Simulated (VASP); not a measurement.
# SiS2 (Ibam) in VASP: a series of runs

Aim: see how the results for SiS2 move with the level of theory and the settings. Levels: LDA, r2SCAN. Tasks: single point.

All numbers are computed with VASP 6.6.1; they aren't measurements. Logs are shortened: lines on timing, memory, paths and dates and some standing lists are left out, and cuts for length are marked.

## (1) The cell of the first run

It takes space group Ibam (No. 72, orthorhombic). Conventional cell: a = 5.564 Å, b = 9.545 Å, c = 5.552 Å, α = 90.00°, β = 90.00°, γ = 90.00°. Within 2.8 Å of S (site symmetry m) lie 2 Si at 2.13 Å. Si (site symmetry 222) has 4 S at 2.13 Å and 2 Si at 2.78 Å within 2.8 Å.

## (2) Single point, LDA

The input, INCAR:

```
SYSTEM = SiS2
  PREC = Accurate
  ENCUT = 500
  EDIFF = 1E-6
  ISMEAR = -1
  SIGMA = 0.05
  LREAL = .False.
  LASPH = .True.
  NELM = 120
  ALGO = Normal
  ISIF = 2
  LWAVE = .False.
  LCHARG = .False.
  GGA = CA
  NBANDS = 25
  GGA_COMPAT = .False.
```

The input, KPOINTS:

```
Automatic mesh
0
Gamma
  7 7 7
  0 0 0
```

The input, POSCAR:

```
SiS2
1.0
   -2.7820000000      4.7725000000      2.7760000000
    2.7820000000     -4.7725000000      2.7760000000
    2.7820000000      4.7725000000     -2.7760000000
S Si
4 2
Direct
    0.3818000000      0.7088000000      0.0906000000
    0.6182000000      0.2912000000      0.9094000000
    0.8818000000      0.7912000000      0.6730000000
    0.1182000000      0.2088000000      0.3270000000
    0.2500000000      0.2500000000      0.0000000000
    0.7500000000      0.7500000000      0.0000000000
```

Potentials or basis: VASP PAW LDA potentials, release 64 (S, Si).

On the command line:

```bash
$ cat potpaw_LDA.64/S/POTCAR potpaw_LDA.64/Si/POTCAR > POTCAR
$ mpirun -np 1 vasp_std > vasp.out
```

OUTCAR:

```text
SYSTEM = SiS2
   PREC = Accurate
   ENCUT = 500
   EDIFF = 1E-6
   ISMEAR = -1
   LREAL = .False.
   LASPH = .True.
   NELM = 120
   ISIF = 2
   GGA = CA

 ion  position               nearest neighbor table
   1  0.382  0.709  0.091-   5 2.13   6 2.13
   2  0.618  0.291  0.909-   6 2.13   5 2.13
   3  0.882  0.791  0.673-   5 2.13   6 2.13
   4  0.118  0.209  0.327-   5 2.13   6 2.13
   5  0.250  0.250  0.000-   1 2.13   3 2.13   4 2.13   2 2.13   6 2.78   6 2.78
   6  0.750  0.750  0.000-   2 2.13   3 2.13   4 2.13   1 2.13   5 2.78   5 2.78

  LATTYP: Found a body centered orthorhombic cell.
 ALAT       =     5.5520000000
 B/A-ratio  =     1.0021613833
 C/A-ratio  =     1.7192002882

  Lattice vectors:

 A1 = (   2.7820000000,   4.7725000000,  -2.7760000000)
 A2 = (  -2.7820000000,   4.7725000000,   2.7760000000)
 A3 = (   2.7820000000,  -4.7725000000,   2.7760000000)

Analysis of symmetry for initial positions (statically):
=====================================================================
 Subroutine PRICEL returns:
 Original cell was already a primitive cell.

 Routine SETGRP: Setting up the symmetry group for a
 body centered orthorhombic supercell.

 Subroutine GETGRP returns: Found  8 space group operations
 (whereof  4 operations were pure point group operations)
 out of a pool of  8 trial point group operations.

The static configuration has the point symmetry C_2h.
 The point group associated with its full space group is D_2h.

Analysis of symmetry for dynamics (positions and initial velocities):
=====================================================================
 Subroutine PRICEL returns:
 Original cell was already a primitive cell.

 Routine SETGRP: Setting up the symmetry group for a
 body centered orthorhombic supercell.

 Subroutine GETGRP returns: Found  8 space group operations
 (whereof  4 operations were pure point group operations)
 out of a pool of  8 trial point group operations.

The dynamic configuration has the point symmetry C_2h.
 The point group associated with its full space group is D_2h.

 Subroutine INISYM returns: Found  8 space group operations
 (whereof  4 operations are pure point group operations),
 and found     1 'primitive' translations

----------------------------------------------------------------------------------------

[... 101 lines left out ...]
   LREAL  =      F    real-space projection
   EDIFFG = 0.1E-04   stopping-criterion for IOM
   NSW    =      0    number of steps for IOM
   IBRION =     -1    ionic relax: 0-MD 1-quasi-New 2-CG
   NFREE  =      0    steps in history (QN), initial steepest desc. (CG)
   ISIF   =      2    stress and relaxation
   ISYM   =      2    0-nonsym 1-usesym 2-fastsym
   POTIM  = 0.5000    time-step for ionic-motion
   TEBEG  =    0.0;   TEEND  =   0.0 temperature during run
   PSTRESS=    0.0 pullay stress
   NELECT =      32.0000    total number of electrons
   NUPDOWN=      -1.0000    fix difference up-down
   EMIN   =  10.00;   EMAX   =-10.00  energy-range for DOS
   EFERMI =   0.00;   METHOD = LEGACY
   ISMEAR =    -1;   SIGMA  =   0.05  broadening in eV -4-tet -1-fermi 0-gaus
   EFERMI_NEDOS =   21; number of points for ismear=-14 and -15
   IALGO  =     38    algorithm
   IMIX   =      4    mixing-type and parameters
     AMIX     =   0.40;   BMIX     =  1.00
     AMIX_MAG =   1.60;   BMIX_MAG =  1.00
  volume/ion in A,a.u.               =      24.57       165.82
  Fermi-wavevector in a.u.,A,eV,Ry     =   0.983854  1.859214 13.170013  0.967969
  Thomas-Fermi vector in A             =   2.115043
   LORBIT       =      0    0 simple, 1 ext, 2 COOP (PROOUT), +10 PAW based schemes
   GGA     = CA    functional components
   LHFCALC =     F    Hartree Fock is set to
   AEXX    =    0.0000 exact exchange contribution
   IVDW    =     0    specifies the selected vdW correction
   LEPSILON=     F    determine dielectric tensor
   LRPA    =     F    only Hartree local field effects (RPA)
 non-spin polarized calculation
  energy-cutoff  :      500.00
  volume of cell :      147.43
 maximum number of plane-waves:      3777
 NGX is ok and might be reduce to    48
   NGX = 23   NGY = 23   NGZ = 23

 number of electron      32.0000002 magnetization

 Free energy of the ion-electron system (eV)
  ---------------------------------------------------
  ext. energy  EPLUGINS =         0.00000000
  ---------------------------------------------------
  free energy    TOTEN  =       -34.41528275 eV

  energy without entropy =      -34.41528275  energy(sigma->0) =      -34.41528275

 E-fermi :   3.1248     XC(G=0):  -8.6800

 val. band max:        2.0635082649   @ k =  -0.2857   0.2857   0.2857
 cond. band min:       4.6547461786   @ k =  -0.4286  -0.4286   0.4286
 fundamental gap:      2.5912379137
 Fermi energy:         3.1247915638

 k-point     1 :       0.0000    0.0000    0.0000
  band No.  band energies     occupation
      1     -12.5687      2.00000
      2     -10.4311      2.00000
      3      -9.8529      2.00000
      4      -9.7016      2.00000
      5      -5.5774      2.00000
      6      -3.9269      2.00000
[... 661 lines left out ...]
     24       8.5446      0.00000
     25       8.9926      0.00000

 [... further k-points ...]

------------------------ aborting loop because EDIFF is reached ----------------------------------------

  FORCE on cell =-STRESS in cart. coord.  units (eV):
  Direction    XX          YY          ZZ          XY          YZ          ZX
  --------------------------------------------------------------------------------------
  -------------------------------------------------------------------------------------
  Total       -0.6706427     -0.8111711     -1.5194130     -0.0000000      0.0000000      0.0000000
  in kB       -7.2881826     -8.8153697    -16.5121602     -0.0000000      0.0000000      0.0000000
  external PRESSURE =     -10.8719042 kB  Pullay stress =       0.0000000 kB

 VOLUME and BASIS-vectors are now :
 -----------------------------------------------------------------------------
  energy-cutoff  :      500.00
  volume of cell :      147.43
      direct lattice vectors                 reciprocal lattice vectors
    -2.782000000  4.772500000  2.776000000     0.000000000  0.104766894  0.180115274
     2.782000000 -4.772500000  2.776000000     0.179726815  0.000000000  0.180115274
     2.782000000  4.772500000 -2.776000000     0.179726815  0.104766894  0.000000000

 POSITION                                       TOTAL-FORCE (eV/Angst)
 -----------------------------------------------------------------------------------
      1.16176     -1.12822      2.77600        -0.023760      0.002977     -0.000000
      1.62024      5.90072      0.00000         0.023760     -0.002977      0.000000
      1.62024      3.64428      2.77600         0.023760      0.002977      0.000000
      1.16176      1.12822      0.00000        -0.023760     -0.002977     -0.000000
      0.00000      0.00000      1.38800        -0.000000      0.000000     -0.000000
      0.00000      0.00000      4.16400         0.000000      0.000000     -0.000000
 -----------------------------------------------------------------------------------
    total drift:                                0.000000     -0.000000      0.000000

  FREE ENERGIE OF THE ION-ELECTRON SYSTEM (eV)
  ---------------------------------------------------
  free  energy   TOTEN  =       -34.4152827523 eV

  energy  without entropy=      -34.4152827523  energy(sigma->0) =      -34.41528275
```

Run time: 6.9 min. Hardware: 1 thread of Oxide Virtual Turin-like, shared host; peak memory 0.32 GiB.

Results:

* Free energy: -34.4153 eV
* Pressure: -1.1 GPa
* Largest force: 0.024 eV/Å
* Band gap on the k mesh: 2.59 eV (least direct gap 2.98 eV)

Forces on the atoms (eV/Å):
```
S   -0.024  0.003  0.000
S    0.024 -0.003  0.000
S    0.024  0.003  0.000
S   -0.024 -0.003  0.000
Si   0.000  0.000  0.000
Si   0.000  0.000  0.000
```

A k mesh can miss the band edges. LDA gaps usually lie below the measured ones, often by a third to a half.

## (3) Single point, r2SCAN

POSCAR is that of step 2.

The input, INCAR.step1:

```
SYSTEM = SiS2
PREC = Accurate
ENCUT = 550
ISMEAR = -1
SIGMA = 0.05
LREAL = .False.
LASPH = .True.
NELM = 120
NBANDS = 25
GGA = PE
ALGO = Normal
EDIFF = 1E-5
LWAVE = .True.
LCHARG = .False.
GGA_COMPAT = .False.
```

The input, INCAR.step2:

```
SYSTEM = SiS2
PREC = Accurate
ENCUT = 550
EDIFF = 1E-6
ISMEAR = -1
SIGMA = 0.05
LREAL = .False.
LASPH = .True.
NELM = 120
ALGO = Normal
ISIF = 2
LWAVE = .False.
LCHARG = .False.
METAGGA = R2SCAN
LMIXTAU = .True.
NBANDS = 25
ISTART = 1
GGA_COMPAT = .False.
```

KPOINTS is that of step 2.

Potentials or basis: VASP PAW PBE potentials, release 64 (S, Si).

On the command line:

```bash
$ cat potpaw_PBE.64/S/POTCAR potpaw_PBE.64/Si/POTCAR > POTCAR
$ cp INCAR.step1 INCAR
$ mpirun -np 1 vasp_std > vasp.out
$ cp INCAR.step2 INCAR
$ mpirun -np 1 vasp_std > vasp.out
```

Wall time 36 min (1 thread of Oxide Virtual Turin-like, shared host); peak memory 0.45 GiB.

Results (log left out):

```yaml
Free_energy: -54.1547 eV
Pressure: 0.3 GPa
Largest_force: 0.046 eV/Å
Band_gap_on_the_k_mesh: 3.18 eV (least direct gap 3.57 eV)
```

Forces in eV/Å, atoms in the order of the input:
```
S   -0.027  0.037  0.000
S    0.027 -0.037  0.000
S    0.027  0.037  0.000
S   -0.027 -0.037  0.000
Si   0.000  0.000  0.000
Si   0.000  0.000  0.000
```

Stress tensor (GPa, compression positive):
```
 0.57  0.00  0.00
 0.00  0.55  0.00
 0.00  0.00 -0.29
```

Levels at points of the mesh, in eV from the valence-band top:
```csv
k point,band 14,band 15,band 16,band 17,band 18,band 19
"(0.00, 0.00, 0.00)",-0.81,-0.73,-0.58,3.88,4.41,4.57
```

Caveat: the PAW data sets were made with another functional, which shifts forces and pressure a little.
